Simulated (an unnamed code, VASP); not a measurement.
**Al3Pd: VASP beside the unnamed code**

INCAR

```
PREC     = Accurate       # precision mode
ENCUT    = 630            # plane-wave cutoff, eV
EDIFF    = 1E-6           # SCF threshold, eV
ISMEAR   = 0              # smearing method
SIGMA    = 0.1            # smearing width, eV
LREAL    = False          # projectors in reciprocal space
LASPH    = True           # aspherical terms in the spheres
NELM     = 120            # most SCF steps
ALGO     = Normal         # electronic algorithm
ISIF     = 2              # what is computed and relaxed
LWAVE    = False          # write WAVECAR
LCHARG   = False          # write CHGCAR
GGA      = PE             # functional
NBANDS   = 22             # bands
GGA_COMPAT= False
```

KPOINTS

```
regular mesh
0
Gamma
  1 1 1
```

The input POSCAR:

```
Al3Pd
1.0
    4.0261111134     -0.0217623859     -0.0221883929
   -0.0217623859      3.9215980308      0.0236666339
   -0.0221883929      0.0236666339      3.9853406024
Al Pd
3 1
Direct
   -0.0134905822      0.5110067534      0.5066749913
    0.5104671937      0.0047700051      0.4980923938
    0.4691234100      0.5057713553      0.0056699637
    0.0094450547     -0.0011650214      0.0071644243
```

Input for the unnamed code:

```yaml
crystal:
  lattice:
    - [4.0261111134, -0.0217623859, -0.0221883929]
    - [-0.0217623859, 3.9215980308, 0.0236666339]
    - [-0.0221883929, 0.0236666339, 3.9853406024]
  atoms:
    - { symbol: Al, position: [-0.0134905822, 0.5110067534, 0.5066749913] }
    - { symbol: Al, position: [0.5104671937, 0.0047700051, 0.4980923938] }
    - { symbol: Al, position: [0.46912341, 0.5057713553, 0.0056699637] }
    - { symbol: Pd, position: [0.0094450547, -0.0011650214, 0.0071644243] }
basis:
  ecutwfc: 420
kpoints:
  mp_grid: { grid: [1, 1, 1] }
hamiltonian:
  xc: pbe
scf:
  occupations: { method: gaussian, width: 0.1 }
output:
  forces: true
  stress: true
  eigenvalues: true
```

Change from the starting cell: kmesh displaced: [1, 1, 1] Gamma-centred.

Alike in both runs: task single point; functional PBE; k mesh 1 × 1 × 1; occupations gaussian, width 0.1 eV; no spin polarisation.

```csv
,VASP,unnamed code
version,VASP 6.6.1,unnamed code
potentials or method,"VASP PAW PBE potentials, release 64 (Al, Pd_sv_GW), cutoff 630 eV","scalar-relativistic, plane waves, PAW"
valence electrons in the cell,27,27
```

|  | VASP | unnamed code | unnamed code less VASP |
| --- | --- | --- | --- |
| pressure (GPa) | -12.1 | -12.0 | +0.11 |
| traceless stress, the component that is largest in VASP (GPa) | 4.43 | 4.36 | -0.064 |
| rms of the force components (eV/Å) | 0.245 | 0.245 | -0.0008 |

Atom by atom the forces differ by 0.001 eV/Å (rms over components).

The k mesh is coarse, so the values compare programs but aren't converged.
